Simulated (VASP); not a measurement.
A run of VASP 6.6.1:

Contents of INCAR:

```
SYSTEM = ZnSe
ALGO = Normal ; EDIFF = 1E-6
ENCUT = 520 ; GGA = PS
GGA_COMPAT = .False. ; ISIF = 2
ISMEAR = 0 ; LASPH = .True.
LCHARG = .False. ; LORBIT = 11
LORBMOM = .True. ; LREAL = .False.
LSORBIT = .True. ; LWAVE = .False.
MAGMOM = 0 0 0 0 0 0 ; NBANDS = 30
NELM = 150 ; PREC = Accurate
SIGMA = 0.01
```

The input KPOINTS:

```
k-points
0
Gamma
  9 9 9
  0 0 0
```

The input POSCAR:

```
ZnSe
1.0
    0.0464510442      2.8497045980      2.8497045980
    2.8497045980      0.0464510442      2.8497045980
    2.8497045980      2.8497045980      0.0464510442
Zn Se
1 1
Direct
    0.0013767438      0.0013767438      0.0013767438
    0.2486232562      0.2486232562      0.2486232562
```

Potentials or basis: VASP PAW PBE potentials, release 64 (Zn, Se).

Launch:

```console
$ cat potpaw_PBE.64/Zn/POTCAR potpaw_PBE.64/Se/POTCAR > POTCAR
$ mpirun -np 1 vasp_ncl > vasp.out
```

Hardware: 1 thread of AMD EPYC 7571, on a shared host.

Q: How long does it take, and how much memory?

A: It took 22 min on 1 thread of AMD EPYC 7571 (shared host), peak memory 0.47 GiB. Counts: scf iterations 13, k points 165.
